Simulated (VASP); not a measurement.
A run of VASP 6.6.1:

The input INCAR:

```
SYSTEM = HgTe
  ALGO = Normal
  EDIFF = 1E-6
  ENCUT = 520
  GGA = PS
  ISIF = 2
  ISMEAR = 0
  LASPH = .TRUE.
  LCHARG = .FALSE.
  LREAL = .FALSE.
  LWAVE = .FALSE.
  NBANDS = 36
  NELM = 100
  PREC = Accurate
  SIGMA = 0.02
```

KPOINTS

```
k-points
0
G
  12 12 4
  0 0 0
```

The input POSCAR:

```
HgTe
1.0
    4.3775253588      0.0000000000      0.0000000000
   -2.1887626794      3.7910481664      0.0000000000
    0.0000000000      0.0000000000     10.4363395550
Hg Te
3 3
Direct
    0.3533377184      0.3533377184      0.0000000000
    0.0000000000      0.6466622816      0.6666666667
    0.6466622816      0.0000000000      0.3333333333
    0.4483577584      0.4483577584      0.5000000000
    0.0000000000      0.5516422416      0.1666666667
    0.5516422416      0.0000000000      0.8333333333
```

Potentials or basis: VASP PAW PBE potentials, release 64 (Hg, Te).

Run with:

```sh
$ cat potpaw_PBE.64/Hg/POTCAR potpaw_PBE.64/Te/POTCAR > POTCAR
$ mpirun -np 1 vasp_std > vasp.out
```

Hardware: 1 thread of Intel Xeon 8259CL (shared host).

**Question.** Estimate the wall time of this run.

**Answer.** Wall time 11 min on 1 thread of Intel Xeon 8259CL, with other jobs on the host, peak memory 0.54 GiB. Counts: scf iterations 13, k points 69.
